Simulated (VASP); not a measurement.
Input of a VASP 6.6.1 run:

The input INCAR:

```
PREC = Accurate
ENCUT = 600
EDIFF = 1E-6
ISMEAR = 0
SIGMA = 0.1
LREAL = F
LASPH = T
NELM = 120
ALGO = Normal
ISIF = 2
LWAVE = F
LCHARG = F
GGA = PE
NBANDS = 32
GGA_COMPAT = F
```

The input KPOINTS:

```
regular mesh
0
Gamma
  3 3 6
```

File POSCAR:

```
NaSc2O3
1.0
    6.0324712100      0.0000000000      0.0000000000
   -3.0162356000      5.2242733100      0.0000000000
    0.0000000000      0.0000000000      3.1477542600
Na Sc O
1 2 3
Direct
    0.0000000000      0.0000000000      0.5000000000
    0.3333333300      0.6666666700      0.5000000000
    0.6666666700      0.3333333300      0.5000000000
    0.5000000000      0.5000000000      0.0000000000
    0.0000000000      0.5000000000      0.0000000000
    0.5000000000      0.0000000000      0.0000000000
```

Potentials or basis: VASP PAW PBE potentials, release 64 (Na_pv, Sc_sv, O).

Launch:

```bash
$ cat potpaw_PBE.64/Na_pv/POTCAR potpaw_PBE.64/Sc_sv/POTCAR potpaw_PBE.64/O/POTCAR > POTCAR
$ mpirun -np 1 vasp_std > vasp.out
```

Task: What does it give for the pressure?

Result: -18.7 GPa.

Task: Predict the band gap on the k mesh.

Result: Zero (an odd number of electrons rules out a gap without spin polarisation).

Stress tensor (GPa, compression positive):
```
-14.46   0.00   0.00
  0.00 -14.46   0.00
  0.00   0.00 -27.03
```

Caveat: the k points lie up to 0.40 Å⁻¹ apart, too coarse for converged energies and pressures of a metal; an odd number of electrons without spin polarisation forces a metal; a magnetic or distorted state may lie lower.

Time and hardware: the PBE single point behind this (6 atoms in its input) took 59 s of wall time on one MPI rank of Intel Xeon 8481C. The host was shared with other jobs, which can slow a run.
